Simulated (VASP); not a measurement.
Write the native input for VASP 6.6.1 that does the following.

```
Task                   : single point
Functional             : PBE
Potentials or basis    : VASP PAW PBE potentials, release 64 (Si, Ge_d, C)
Cutoff                 : 520 eV
k mesh                 : 1 × 1 × 1, shifted
Occupations            : fermi-dirac, width 0.01 eV
Spin                   : no spin polarisation
Dipole correction      : no
Further INCAR settings : LREAL = Auto; ALGO = Normal; EDIFF = 1e-06; NBANDS = 88
```

The structure of Si15GeC15 (a cell with a defect) lies in POSCAR:

```
Si15GeC15
1.0
   -4.3797050000      4.3797050000     -4.3797050000
    4.3797050000      4.3797050000      4.3797050000
    4.3797050000     -4.3797050000     -4.3797050000
Si Ge C
15 1 15
Direct
   -0.0315798187     -0.0013576523      0.7464419489
    0.0011706750      0.2500252383      0.4978971831
   -0.0032050320      0.4951485449      0.2485509103
    0.0246308676      0.7670597854      0.0254500281
    0.2472215555     -0.0003577728      0.5109516417
    0.2477630107      0.4951685230     -0.0023949790
    0.2454690544      0.7493939770      0.7514391258
    0.5101629925     -0.0003581648      0.2480065755
    0.4971057721      0.2499987797      0.0019454275
    0.5024110276      0.5052329980      0.7548960365
    0.4909488624      0.7399026648      0.4917605746
    0.7456595455     -0.0014437231     -0.0308557182
    0.7511732542      0.2597299826      0.7519670826
    0.7541477822      0.5052375648      0.5032341363
    0.7506447334      0.7493980995      0.2462882395
    0.2428242108      0.2134872356      0.2436115847
   -0.0048691695      0.2544671572      0.7452491869
    0.0004030716      0.5001761252      0.5004998220
    0.0024789900      0.7485244021      0.2584625485
    0.2372047434     -0.0008666581      0.7619909349
    0.2549323371      0.2516533091      0.5188450243
    0.2386608009      0.4864315360      0.2394646046
    0.2576378187      0.7485226598      0.0032872826
    0.4995679570      0.0005602588      0.5003580337
    0.5180417442      0.2516569937      0.2557177396
    0.4997167401      0.5001849643      0.0011902500
    0.4882936268      0.7444498348      0.7414096727
    0.7611962185     -0.0008567377      0.2380092240
    0.7444328978      0.2543946405     -0.0040999078
    0.7602749768      0.5217206410      0.7610772877
    0.7406400242      0.7444846882      0.4891251715
```

The input as run:

INCAR

```
  PREC = Accurate
  ENCUT = 520
  EDIFF = 1E-6
  ISMEAR = -1
  SIGMA = 0.01
  LREAL = Auto
  LASPH = True
  NELM = 120
  ALGO = Normal
  ISIF = 2
  LWAVE = False
  LCHARG = True
  GGA = PE
  LELF = True
  LVHAR = True
  NBANDS = 88
  GGA_COMPAT = False
```

KPOINTS

```
Automatic mesh
0
Gamma
  1 1 1
  0.25 0.25 0.25
```

Potentials or basis: VASP PAW PBE potentials, release 64 (Si, Ge_d, C).

Launch:

```sh
$ cat potpaw_PBE.64/Si/POTCAR potpaw_PBE.64/Ge_d/POTCAR potpaw_PBE.64/C/POTCAR > POTCAR
$ mpirun -np 1 vasp_std > vasp.out
```

It gave:

```json
{"Pressure": "0.9 GPa", "Largest force": "0.020 eV/Å", "Band gap on the k mesh": "1.17 eV"}
```

Caveat: the k points lie up to 1.01 Å⁻¹ apart, too coarse for converged energies, forces and pressures.

Run time: 2.3 min on 1 thread of Intel Xeon 8481C (shared host), peak memory 0.41 GiB.
